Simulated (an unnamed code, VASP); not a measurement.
**HfH3 in VASP and in the unnamed code**

File POSCAR:

```
HfH3
1.0
   -1.5362500000      1.4918500000      3.0323100000
    1.5263500000     -1.4972300000      3.0300400000
    1.5469200000      1.5078900000     -3.0350200000
Hf H
1 3
Direct
    0.0230400000      0.0166500000      0.0139900000
    0.8191000000      0.2168100000      0.5353800000
    0.3112249412      0.7143996690      0.5817464861
    0.5008700000      0.4713600000      0.9859600000
```

File INCAR.step1:

```
SYSTEM = HfH3
ALGO     = Normal         ! electronic algorithm
EDIFF    = 1E-4           ! SCF threshold, eV
ENCUT    = 520            ! plane-wave cutoff, eV
GGA      = PE             ! functional
ISMEAR   = 1              ! smearing method
LASPH    = .True.         ! aspherical terms in the spheres
LCHARG   = .False.        ! write CHGCAR
LREAL    = .False.        ! projectors in reciprocal space
LWAVE    = .True.         ! write WAVECAR
NBANDS   = 14             ! bands
NELM     = 60             ! most SCF steps
PREC     = Accurate       ! precision mode
SIGMA    = 0.1            ! smearing width, eV
```

File INCAR.step2:

```
SYSTEM = HfH3
ALGO     = Normal         ! electronic algorithm
EDIFF    = 1E-7           ! SCF threshold, eV
ENCUT    = 520            ! plane-wave cutoff, eV
ISIF     = 2              ! what is computed and relaxed
ISMEAR   = 1              ! smearing method
ISTART   = 1            
LASPH    = .True.         ! aspherical terms in the spheres
LCHARG   = .True.         ! write CHGCAR
LELF     = .True.         ! ELF
LMIXTAU  = .True.       
LREAL    = .False.        ! projectors in reciprocal space
LVHAR    = .True.       
LWAVE    = .False.        ! write WAVECAR
METAGGA  = R2SCAN         ! meta-GGA
NBANDS   = 14             ! bands
NELM     = 60             ! most SCF steps
PREC     = Accurate       ! precision mode
SIGMA    = 0.1            ! smearing width, eV
```

Contents of KPOINTS:

```
k-points
0
Gamma
  6 6 7
  0 0 0
```

Input for the unnamed code:

```yaml
crystal:
  lattice:
    - [-1.53625, 1.49185, 3.03231]
    - [1.52635, -1.49723, 3.03004]
    - [1.54692, 1.50789, -3.03502]
  atoms:
    - { symbol: Hf, position: [0.02304, 0.01665, 0.01399] }
    - { symbol: H, position: [0.8191, 0.21681, 0.53538] }
    - { symbol: H, position: [0.31122494117693894, 0.7143996689772952, 0.5817464860752837] }
    - { symbol: H, position: [0.50087, 0.47136, 0.98596] }
basis:
  ecutwfc: 650.0
  xc_grid: 2
kpoints:
  mp_grid:
    grid: [6, 6, 7]
hamiltonian:
  xc: r2scan
scf:
  convergence:
    dr2_threshold: 1.0e-09
  occupations:
    method: cold
output:
  forces: true
  stress: true
```

Alike in both runs: task single point; functional r2SCAN; k mesh 6 × 6 × 7; no spin polarisation.

```csv
,VASP,unnamed code
version,VASP 6.6.1,unnamed code
potentials or method,"VASP PAW PBE potentials, release 64 (Hf_pv, H), cutoff 520 eV","plane waves, PAW"
occupations,"methfessel-paxton of order 1, width 0.1 eV",cold
valence electrons in the cell,13,29
```

The unnamed code gave:

- pressure (GPa): 3.7
- traceless stress, the component that is largest in VASP (GPa): 5.18
- rms of the force components (eV/Å): 0.529

Which values does VASP return?

Pressure (GPa): 2.5; traceless stress, the component that is largest in VASP (GPa): 5.17; rms of the force components (eV/Å): 0.529.

VASP's potentials were made for PBE, not for r2SCAN. Atom by atom the forces differ by 0.004 eV/Å (rms over components). VASP's potentials hold 13 valence electrons a cell and the unnamed code's 29, so a difference there can come from the potentials and not from the codes. The unnamed code's warnings: stress scf threshold loose.

The k mesh is coarse, so the values compare programs but aren't converged. Neither program's run includes spin-orbit coupling.
